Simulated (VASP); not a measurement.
# InSb (F-43m) in VASP: single point with PBE

Aim: the single point of InSb with PBE.

Everything below comes from runs of VASP 6.6.1. Logs are shortened: lines on timing, memory, paths and dates and some standing lists are left out, and cuts for length are marked.

**The experiment to reproduce.**

From “Electronic Structure and Epitaxy of CdTe Shells on InSb Nanowires”, 2021, arxiv:2111.05126, for a bulk crystal of InSb: band gap 0.24 eV.

The runs below are set against these values where they give the same quantity.

### Step 1. The cell of the first run

It takes space group F-43m (No. 216, cubic). The conventional cell has a = 6.635 Å, b = 6.635 Å, c = 6.635 Å, α = 90.00°, β = 90.00°, γ = 90.00°. Within 3.8 Å of In (site symmetry -43m) lie 4 Sb at 2.87 Å. Sb (site symmetry -43m) has 4 In at 2.87 Å within 3.8 Å.

### Step 2. Single point, PBE

The input, INCAR:

```
ALGO     = Normal         # electronic algorithm
EDIFF    = 1E-6           # SCF threshold, eV
ENCUT    = 500            # plane-wave cutoff, eV
GGA      = PE             # functional
GGA_COMPAT= False        
ISIF     = 2              # what is computed and relaxed
ISMEAR   = 0              # smearing method
LASPH    = True           # aspherical terms in the spheres
LCHARG   = True           # write CHGCAR
LELF     = True           # ELF
LREAL    = False          # projectors in reciprocal space
LVHAR    = True         
LWAVE    = False          # write WAVECAR
NBANDS   = 16             # bands
NELM     = 120            # most SCF steps
PREC     = Accurate       # precision mode
SIGMA    = 0.1            # smearing width, eV
```

The input, KPOINTS:

```
k-points
0
Gamma
  12 12 12
```

The input, POSCAR:

```
InSb
1.0
    0.0000000000      3.3174237972      3.3174237972
    3.3174237972      0.0000000000      3.3174237972
    3.3174237972      3.3174237972      0.0000000000
In Sb
1 1
Direct
    0.0000000000      0.0000000000      0.0000000000
    0.2500000000      0.2500000000      0.2500000000
```

Potentials or basis: VASP PAW PBE potentials, release 64 (In_d, Sb).

Run with:

```
cat potpaw_PBE.64/In_d/POTCAR potpaw_PBE.64/Sb/POTCAR > POTCAR
mpirun -np 1 vasp_std > vasp.out
```

OUTCAR:

```text
EDIFF = 1E-6
   ENCUT = 500
   GGA = PE
   ISIF = 2
   ISMEAR = 0
   LASPH = True
   LREAL = False
   NELM = 120
   PREC = Accurate

 ion  position               nearest neighbor table
   1  0.000  0.000  0.000-   2 2.87   2 2.87   2 2.87   2 2.87
   2  0.250  0.250  0.250-   1 2.87   1 2.87   1 2.87   1 2.87

  LATTYP: Found a face centered cubic cell.
 ALAT       =     6.6348475944

  Lattice vectors:

 A1 = (   0.0000000000,   3.3174237972,   3.3174237972)
 A2 = (   3.3174237972,   0.0000000000,   3.3174237972)
 A3 = (   3.3174237972,   3.3174237972,   0.0000000000)

Analysis of symmetry for initial positions (statically):
=====================================================================
 Subroutine PRICEL returns:
 Original cell was already a primitive cell.

 Routine SETGRP: Setting up the symmetry group for a
 face centered cubic supercell.

 Subroutine GETGRP returns: Found 24 space group operations
 (whereof 24 operations were pure point group operations)
 out of a pool of 48 trial point group operations.

The static configuration has the point symmetry T_d .

Analysis of symmetry for dynamics (positions and initial velocities):
=====================================================================
 Subroutine PRICEL returns:
 Original cell was already a primitive cell.

 Routine SETGRP: Setting up the symmetry group for a
 face centered cubic supercell.

 Subroutine GETGRP returns: Found 24 space group operations
 (whereof 24 operations were pure point group operations)
 out of a pool of 48 trial point group operations.

The dynamic configuration has the point symmetry T_d .

 Subroutine INISYM returns: Found 24 space group operations
 (whereof 24 operations are pure point group operations),
 and found     1 'primitive' translations

----------------------------------------------------------------------------------------

                                     Primitive cell

  volume of cell :      73.0185

  direct lattice vectors                    reciprocal lattice vectors
     0.000000000  3.317423797  3.317423797    -0.150719363  0.150719363  0.150719363
     3.317423797  0.000000000  3.317423797     0.150719363 -0.150719363  0.150719363
     3.317423797  3.317423797  0.000000000     0.150719363  0.150719363 -0.150719363

  length of vectors
     4.691545726  4.691545726  4.691545726     0.261053594  0.261053594  0.261053594

  position of ions in fractional coordinates (direct lattice)
     0.000000000  0.000000000  0.000000000
     0.250000000  0.250000000  0.250000000

  ion indices of the primitive-cell ions
   primitive index   ion index
                 1           1
                 2           2

----------------------------------------------------------------------------------------

 KPOINTS: k-points

Automatic generation of k-mesh.
 Grid dimensions read from file:
 generate k-points for:   12   12   12

 Generating k-lattice:

  Cartesian coordinates                     Fractional coordinates (reciprocal lattice)
    -0.012559947  0.012559947  0.012559947     0.083333333  0.000000000  0.000000000
     0.012559947 -0.012559947  0.012559947     0.000000000  0.083333333  0.000000000
     0.012559947  0.012559947 -0.012559947     0.000000000  0.000000000  0.083333333

  Length of vectors
     0.021754466  0.021754466  0.021754466

  Shift w.r.t. Gamma in fractional coordinates (k-lattice)
     0.000000000  0.000000000  0.000000000

 Subroutine IBZKPT returns following result:
 ===========================================

 Found     72 irreducible k-points:

 Following reciprocal coordinates:
            Coordinates               Weight
  0.000000  0.000000  0.000000      1.000000
  0.083333  0.000000  0.000000      8.000000
  0.166667  0.000000  0.000000      8.000000
  0.250000  0.000000  0.000000      8.000000
  0.333333  0.000000  0.000000      8.000000
  0.416667  0.000000  0.000000      8.000000
[... 16 lines left out ...]
  0.500000  0.166667  0.000000     24.000000
 -0.416667  0.166667  0.000000     24.000000
 [... further k-points ...]
   k-points           NKPTS =     72   k-points in BZ     NKDIM =     72   number of bands    NBANDS=     16
   number of dos      NEDOS =    301   number of ions     NIONS =      2
   total plane-waves  NPLWV =  46656
   dimension x,y,z NGX =    36 NGY =   36 NGZ =   36
   dimension x,y,z NGXF=    72 NGYF=   72 NGZF=   72
   ions per type =               1   1
   NGX,Y,Z   is equivalent  to a cutoff of  12.76, 12.76, 12.76 a.u.
   NGXF,Y,Z  is equivalent  to a cutoff of  25.51, 25.51, 25.51 a.u.
 SYSTEM =  unknown system
   PREC   = accura    normal or accurate (medium, high low for compatibility)
   ISTART =      0    job   : 0-new  1-cont  2-samecut
   ICHARG =      2    charge: 1-file 2-atom 10-const
   ISPIN  =      1    spin polarized calculation?
   LNONCOLLINEAR =      F non collinear calculations
   LSORBIT =      F    spin-orbit coupling
   LASPH  =      T    aspherical Exc in radial PAW
   ENCUT  =  500.0 eV  36.75 Ry    6.06 a.u.   8.55  8.55  8.55*2*pi/ulx,y,z
   NELM   =    120;   NELMIN=  2; NELMDL= -5     # of ELM steps
   EDIFF  = 0.1E-05   stopping-criterion for ELM
   LREAL  =      F    real-space projection
   EDIFFG = 0.1E-04   stopping-criterion for IOM
   NSW    =      0    number of steps for IOM
   IBRION =     -1    ionic relax: 0-MD 1-quasi-New 2-CG
   NFREE  =      0    steps in history (QN), initial steepest desc. (CG)
   ISIF   =      2    stress and relaxation
   ISYM   =      2    0-nonsym 1-usesym 2-fastsym
   POTIM  = 0.5000    time-step for ionic-motion
   TEBEG  =    0.0;   TEEND  =   0.0 temperature during run
   PSTRESS=    0.0 pullay stress
   NELECT =      18.0000    total number of electrons
   NUPDOWN=      -1.0000    fix difference up-down
   EMIN   =  10.00;   EMAX   =-10.00  energy-range for DOS
   EFERMI =   0.00;   METHOD = LEGACY
   ISMEAR =     0;   SIGMA  =   0.10  broadening in eV -4-tet -1-fermi 0-gaus
   EFERMI_NEDOS =   21; number of points for ismear=-14 and -15
   IALGO  =     38    algorithm
   IMIX   =      4    mixing-type and parameters
     AMIX     =   0.40;   BMIX     =  1.00
     AMIX_MAG =   1.60;   BMIX_MAG =  1.00
  volume/ion in A,a.u.               =      36.51       246.38
  Fermi-wavevector in a.u.,A,eV,Ry     =   1.026490  1.939785 14.336209  1.053682
  Thomas-Fermi vector in A             =   2.160385
   LORBIT       =      0    0 simple, 1 ext, 2 COOP (PROOUT), +10 PAW based schemes
   GGA     = PE    functional components
   LHFCALC =     F    Hartree Fock is set to
   AEXX    =    0.0000 exact exchange contribution
   IVDW    =     0    specifies the selected vdW correction
   LEPSILON=     F    determine dielectric tensor
   LRPA    =     F    only Hartree local field effects (RPA)
 non-spin polarized calculation
 Gauss-broadening in eV      SIGMA  =   0.10
  energy-cutoff  :      500.00
  volume of cell :       73.02
 maximum number of plane-waves:      1880
 NGX is ok and might be reduce to    36

 number of electron      18.0000008 magnetization

 Free energy of the ion-electron system (eV)
  ---------------------------------------------------
  ext. energy  EPLUGINS =         0.00000000
  ---------------------------------------------------
  free energy    TOTEN  =        -6.95323170 eV

  energy without entropy =       -6.95307752  energy(sigma->0) =       -6.95315461

 E-fermi :   4.4415     XC(G=0):  -8.3838

 val. band max:        4.3800983480   @ k =   0.0000   0.0000   0.0000
 cond. band min:       4.7992073908   @ k =   0.5000   0.0000   0.0000
 fundamental gap:      0.4191090428
 Fermi energy:         4.4415369972

 k-point     1 :       0.0000    0.0000    0.0000
  band No.  band energies     occupation
      1     -10.0882      2.00000
      2     -10.0882      2.00000
      3     -10.0882      2.00000
      4     -10.0214      2.00000
      5     -10.0214      2.00000
      6      -5.9068      2.00000
[... 8 lines left out ...]
     15      12.5168      0.00000
     16      12.5168      0.00000

 k-point     2 :       0.0833    0.0000    0.0000
  band No.  band energies     occupation
      1     -10.0906      2.00000
      2     -10.0871      2.00000
      3     -10.0871      2.00000
      4     -10.0215      2.00000
      5     -10.0215      2.00000
      6      -5.8499      2.00000
[... 8 lines left out ...]
     15      12.0569      0.00000
     16      12.0569      0.00000

 k-point     3 :       0.1667    0.0000    0.0000
  band No.  band energies     occupation
      1     -10.0971      2.00000
      2     -10.0841      2.00000
      3     -10.0841      2.00000
      4     -10.0216      2.00000
      5     -10.0216      2.00000
      6      -5.6840      2.00000
[... 8 lines left out ...]
     15      11.6492      0.00000
     16      11.6492      0.00000

 k-point     4 :       0.2500    0.0000    0.0000
  band No.  band energies     occupation
      1     -10.1058      2.00000
      2     -10.0803      2.00000
      3     -10.0803      2.00000
      4     -10.0214      2.00000
      5     -10.0214      2.00000
      6      -5.4262      2.00000
[... 8 lines left out ...]
     15      11.6122      0.00000
     16      11.6122      0.00000
[... 324 lines left out ...]
 k-point    22 :       0.4167    0.1667    0.0000
  band No.  band energies     occupation
      1     -10.1247      2.00000
      2     -10.0717      2.00000
      3     -10.0696      2.00000
      4     -10.0254      2.00000
      5     -10.0183      2.00000
      6      -4.8429      2.00000
[... 8 lines left out ...]
     15      12.7430      0.00000
     16      13.4346      0.00000

 k-point    23 :       0.5000    0.1667    0.0000
  band No.  band energies     occupation
      1     -10.1277      2.00000
      2     -10.0707      2.00000
      3     -10.0687      2.00000
      4     -10.0239      2.00000
      5     -10.0189      2.00000
      6      -4.6134      2.00000
[... 8 lines left out ...]
     15      13.1282      0.00000
     16      13.4595      0.00000

 k-point    24 :      -0.4167    0.1667    0.0000
  band No.  band energies     occupation
      1     -10.1273      2.00000
      2     -10.0707      2.00000
      3     -10.0694      2.00000
      4     -10.0223      2.00000
      5     -10.0203      2.00000
      6      -4.5781      2.00000
[... 8 lines left out ...]
     15      12.4856      0.00000
     16      12.8059      0.00000

 [... further k-points ...]
[... 5 lines left out ...]
  --------------------------------------------------------------------------------------
  -------------------------------------------------------------------------------------
  Total       -0.0101274     -0.0101274     -0.0101274      0.0000000      0.0000000     -0.0000000
  in kB       -0.2222162     -0.2222162     -0.2222162      0.0000000      0.0000000     -0.0000000
  external PRESSURE =      -0.2222162 kB  Pullay stress =       0.0000000 kB

 VOLUME and BASIS-vectors are now :
 -----------------------------------------------------------------------------
  energy-cutoff  :      500.00
  volume of cell :       73.02
      direct lattice vectors                 reciprocal lattice vectors
     0.000000000  3.317423797  3.317423797    -0.150719363  0.150719363  0.150719363
     3.317423797  0.000000000  3.317423797     0.150719363 -0.150719363  0.150719363
     3.317423797  3.317423797  0.000000000     0.150719363  0.150719363 -0.150719363

 POSITION                                       TOTAL-FORCE (eV/Angst)
 -----------------------------------------------------------------------------------
      0.00000      0.00000      0.00000         0.000000      0.000000     -0.000000
      1.65871      1.65871      1.65871        -0.000000     -0.000000      0.000000
 -----------------------------------------------------------------------------------
    total drift:                               -0.000000     -0.000000     -0.000000

  FREE ENERGIE OF THE ION-ELECTRON SYSTEM (eV)
  ---------------------------------------------------
  free  energy   TOTEN  =        -6.9532316967 eV

  energy  without entropy=       -6.9530775180  energy(sigma->0) =       -6.95315461
```

It took 2.2 min on 1 thread of Intel Xeon 8481C, shared host; peak memory 0.25 GiB.

Results:

```
Free energy            : -6.9532 eV
Pressure               : 0.0 GPa
Band gap on the k mesh : zero (filled and empty bands touch)
```

Levels at points of the mesh, in eV from the Fermi level:
| k point | band 5 | band 6 | band 7 | band 8 | band 9 | band 10 | band 11 | band 12 | band 13 | band 14 |
| --- | --- | --- | --- | --- | --- | --- | --- | --- | --- | --- |
| (0.00, 0.00, 0.00) | -14.46 | -10.35 | -0.65 | -0.06 | -0.06 | -0.06 | 2.90 | 2.90 | 2.90 | 5.60 |
| (0.50, 0.00, 0.00) | -14.46 | -9.16 | -5.36 | -0.96 | -0.96 | 0.36 | 3.74 | 3.74 | 6.06 | 7.82 |
| (0.50, 0.50, 0.00) | -14.46 | -8.63 | -5.68 | -2.10 | -2.10 | 1.30 | 1.41 | 7.67 | 7.67 | 8.28 |

Caveat: semilocal functionals underestimate gaps, and a narrow one can read as zero; spin-orbit coupling is left out, which moves the levels of the heavy elements.

### Step 3. How close it comes

Step 2. A measured gap of InSb is 0.24 eV (quoted in “Electronic Structure and Epitaxy of CdTe Shells on InSb Nanowires”, 2021, arxiv:2111.05126); the calculated 0.00 eV misses it by -0.24 eV. Spin-orbit coupling on In, Sb is left out. The value is that of PBE on a finite k mesh, which can miss the band edges, without temperature or zero-point motion. Semilocal functionals fall short of measured gaps as a rule.

The gap in the log of VASP goes by the Fermi energy; the results here count the filled bands.